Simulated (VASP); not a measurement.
Write the native input for VASP 6.6.1 that does the following.

```yaml
Task: relaxation of cell and atoms
Functional: PBE
Potentials_or_basis: VASP PAW PBE potentials, release 64 (Zn, S)
Cutoff: 600 eV
k_mesh: 4 × 4 × 6
Occupations: gaussian, width 0.1 eV
Spin: no spin polarisation
Dipole_correction: no
Further_INCAR_settings: ALGO = Normal; EDIFF = 1e-07; IBRION = 2; EDIFFG = -0.04; NSW = 90; ISIF = 3
```

The structure of ZnS lies in POSCAR:

```
ZnS
1.0
    6.1172113000      0.0000000000      0.0000000000
    0.0000000000      6.1172113000      0.0000000000
    0.0000000000      0.0000000000      3.3394637000
Zn S
4 4
Direct
    0.6692432600      0.6692432600      0.5000000000
    0.1692432600      0.8307567400      0.2500000000
    0.3307567400      0.3307567400      0.0000000000
    0.8307567400      0.1692432600      0.7500000000
    0.8307567400      0.8307567400      0.0000000000
    0.3307567400      0.6692432600      0.7500000000
    0.1692432600      0.1692432600      0.5000000000
    0.6692432600      0.3307567400      0.2500000000
```

The cell was generated, and may not be a known phase.

One way to write it, as run:

INCAR

```
SYSTEM = ZnS
ALGO = Normal
EDIFF = 1E-7
EDIFFG = -0.04
ENCUT = 600
GGA = PE
IBRION = 2
ISIF = 3
ISMEAR = 0
LASPH = .True.
LCHARG = .False.
LREAL = .False.
LWAVE = .False.
NELM = 100
NSW = 90
PREC = Accurate
SIGMA = 0.1
```

KPOINTS

```
k-points
0
Gamma
  4 4 6
  0 0 0
```

Potentials or basis: VASP PAW PBE potentials, release 64 (Zn, S).

Command:

```sh
$ cat potpaw_PBE.64/Zn/POTCAR potpaw_PBE.64/S/POTCAR > POTCAR
$ mpirun -np 1 vasp_std > vasp.out
```

It gave:

- Relaxed volume: 19.91 Å³/atom
- Relaxed cell: a = 6.605 Å, b = 6.605 Å, c = 3.650 Å, α = 90.00°, β = 90.00°, γ = 90.00°
- Space group after relaxing (to 0.1 Å): P4_12_12 (No. 92)
- Energy gained by relaxing: 318.4 meV/atom
- Ionic steps: 7
- Pressure after relaxing: 0.1 GPa
- Largest force after relaxing: 0.014 eV/Å
- Band gap on the k mesh: 1.56 eV (least direct gap 1.73 eV)

Caveat: the volume moved by over 15 % at a fixed basis, so the end points are rough.

It took 13 min on 1 thread of Intel(R) Xeon(R) Platinum 8259CL CPU @ 2.50GHz (Skylake/Cascade Lake), on a shared host, peak memory 0.33 GiB.
